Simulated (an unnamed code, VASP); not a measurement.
One calculation of Ta4Ga, two programs

```
Ta Ga
1.0
     3.37063   -4.04220    0.00000
     3.37063    4.04220    0.00000
     0.00000    0.00000    3.07142
Ta Ga
4 1
Cartesian
  3.3706 -1.8816 1.5357
  1.9115 0.0000 0.0000
  4.8297 0.0000 0.0000
  3.3706 1.8816 1.5357
  3.3706 0.0000 1.5357
```

Change from the starting cell: species swapped into the FeCl4 type (Cmmm, No. 65).

Alike in both runs: task relaxation of cell and atoms; functional PBE; k mesh 4 × 4 × 6; occupations gaussian, width 0.1 eV; no spin polarisation.

|  | VASP | unnamed code |
| --- | --- | --- |
| version | VASP 6.6.1 | unnamed code |
| potentials or method | VASP PAW PBE potentials, release 64 (Ta_pv, Ga_d), cutoff 600 eV | scalar-relativistic, plane waves, PAW |
| valence electrons in the cell | 57 | 65 |

The unnamed code gave:

- gap on the k mesh at the Fermi level, each at its own relaxed structure (eV): none
- relaxed volume (Å³/atom): 19.55
- relaxed length of the cell vector where the two differ most in proportion (Å): 3.549

**Question.** What did VASP give for the same quantities?

**Answer.** gap on the k mesh at the Fermi level, each at its own relaxed structure (eV): none; relaxed volume (Å³/atom): 19.60; relaxed length of the cell vector where the two differ most in proportion (Å): 3.566.

A gap of «none» marks a metal or a gap that the smearing closes. VASP's potentials hold 57 valence electrons a cell and the unnamed code's 65, so a difference there can come from the potentials and not from the codes.

Spin-orbit coupling is off throughout. Noted on VASP's run: the volume moved by over 15 %.

Cost of the runs:

|  | VASP | unnamed code |
| --- | --- | --- |
| wall time | not given | 25 s |
| run on | 1 core | 1 thread |
| processor | Intel Xeon Platinum 8488C (Sapphire Rapids) | Intel Xeon 6975P-C (Granite Rapids) |
| launch command | `mpirun -np 1 vasp_std > vasp.out` | `dft run input.yaml --threads 1 --pin off --max-ram 2560MiB --backend cpu --events-out ev --progress --plain --runs-dir out` |

Each run was timed once on a shared host, so it is rough. The unnamed code's time covers its whole relaxation, of 9 steps. The unnamed code was a development build. These times show the scale of the cost.
